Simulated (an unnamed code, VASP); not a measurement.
NaH in VASP and in the unnamed code

```
CELL_PARAMETERS angstrom
3.10269 -0.62054 -0.62054
-0.62054 3.10269 -0.62054
-0.62054 -0.62054 3.10269
ATOMIC_POSITIONS crystal
Na 0.00000 0.00000 0.00000
H 0.50000 0.50000 0.50000
```

Alike in both runs: task single point; functional LDA; k mesh 12 × 12 × 12; occupations gaussian, width 0.05 eV; no spin polarisation.

|  | VASP | unnamed code |
| --- | --- | --- |
| version | VASP 6.6.1 | unnamed code |
| potentials or method | VASP PAW LDA potentials, release 64 (Na_pv, H) | scalar-relativistic, plane waves, PAW |
| plane-wave cutoff (eV) | 520 | 420 |
| valence electrons in the cell | 8 | 10 |

|  | VASP | unnamed code | unnamed code less VASP |
| --- | --- | --- | --- |
| gap on the k mesh at the Fermi level (eV) | 2.08 | 2.10 | +0.017 |
| least direct gap on the mesh (eV) | 4.06 | 4.07 | +0.003 |
| pressure (GPa) | 17.8 | 17.7 | -0.08 |
| traceless stress, the component that is largest in VASP (GPa) | 18.40 | 18.24 | -0.159 |

LDA's correlation is that of Perdew and Zunger in VASP and of Perdew and Wang (1992) in the unnamed code. VASP's potentials hold 8 valence electrons a cell and the unnamed code's 10, so a difference there can come from the potentials and not from the codes.

Cost of the runs:

|  | VASP | unnamed code |
| --- | --- | --- |
| wall time | not given | 2.6 s |
| run on | 1 core | 1 thread |
| processor | Intel Xeon Platinum 8259CL (Skylake/Cascade Lake) | not recorded |
| launch command | `mpirun -np 1 vasp_std > vasp.out` | `dft run input.yaml --threads 1 --pin off --max-ram 1228MiB --backend cpu --events-out ev --progress --plain --runs-dir out` |

Each run was timed once on a shared host, so it is rough. A time includes anything else that the run computed. The unnamed code was a development build.
